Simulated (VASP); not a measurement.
A run of VASP 6.6.1:

File INCAR:

```
SYSTEM = Ti16SiN14
PREC = Accurate
ENCUT = 520
EDIFF = 1E-6
ISMEAR = 1
SIGMA = 0.1
LREAL = Auto
LASPH = .True.
NELM = 120
ALGO = Normal
ISIF = 2
LWAVE = .False.
LCHARG = .False.
GGA = PE
NBANDS = 154
GGA_COMPAT = .False.
```

KPOINTS

```
Automatic mesh
0
Gamma
  2 2 2
  0 0 0
```

The input POSCAR:

```
Ti16SiN14
1.0
   -4.2465873400      4.2465873400      4.2465873400
    4.2465873400     -4.2465873400      4.2465873400
    4.2465873400      4.2465873400     -4.2465873400
Ti N Si
16 14 1
Direct
    0.0244059800     -0.0032020700     -0.0003202900
   -0.0205547300      0.2532075600      0.7483965200
    0.0235485600      0.5239280900      0.5260983600
   -0.0199962700      0.7324209700      0.2268189200
    0.2532514200      0.0033227400      0.7495617500
    0.2451780600      0.2405969500      0.5064858700
    0.3278904700      0.5207136900      0.3084370800
    0.2456218600      0.7417389600      0.0030956300
    0.4813551700     -0.0119608000      0.4858105400
    0.5147660500      0.2459158000      0.2464415000
    0.4809955300      0.4963469300     -0.0057980700
    0.5156618100      0.7693811100      0.7693645700
    0.7506533600     -0.0097140100      0.2613686800
    0.7134441100      0.2492859900     -0.0334240000
    0.7413461500      0.4977953400      0.7437788400
    0.7648657100      0.7596435100      0.5054813800
    0.0007598700     -0.0021587700      0.5025708200
    0.0030275700      0.4973852700      0.0055443900
   -0.0196488200      0.7415107800      0.7388107700
    0.2479768700     -0.0051184500      0.2465145300
    0.2554609100      0.2529338400      0.0046257800
    0.2478076900      0.5013615000      0.7532457100
    0.2555728300      0.7510337400      0.5026546800
    0.5046901100      0.0043516900      0.0007758200
    0.4926426700      0.2526322600      0.7394201300
    0.4973987500      0.7510405700      0.2463078400
    0.7447422500      0.0015638600      0.7443753100
    0.7432512800      0.2496253700      0.4996234400
    0.7446998800      0.5006593800      0.2434955300
    0.7432540700      0.7437454000     -0.0061940300
   -0.0016327600      0.2622338300      0.2350833200
```

Potentials or basis: VASP PAW PBE potentials, release 64 (Ti_sv, N, Si).

Launch:

```console
$ cat potpaw_PBE.64/Ti_sv/POTCAR potpaw_PBE.64/N/POTCAR potpaw_PBE.64/Si/POTCAR > POTCAR
$ mpirun -np 1 vasp_std > vasp.out
```

Hardware: 1 thread of Intel(R) Xeon(R) Platinum 8375C CPU @ 2.90GHz (Ice Lake), with other jobs on the host.

Q: Estimate the wall time of this run.

A: Run time: 19 min on 1 thread of Intel(R) Xeon(R) Platinum 8375C CPU @ 2.90GHz (Ice Lake), with other jobs on the host, peak memory 0.57 GiB. Counts: scf iterations 21, k points 8.
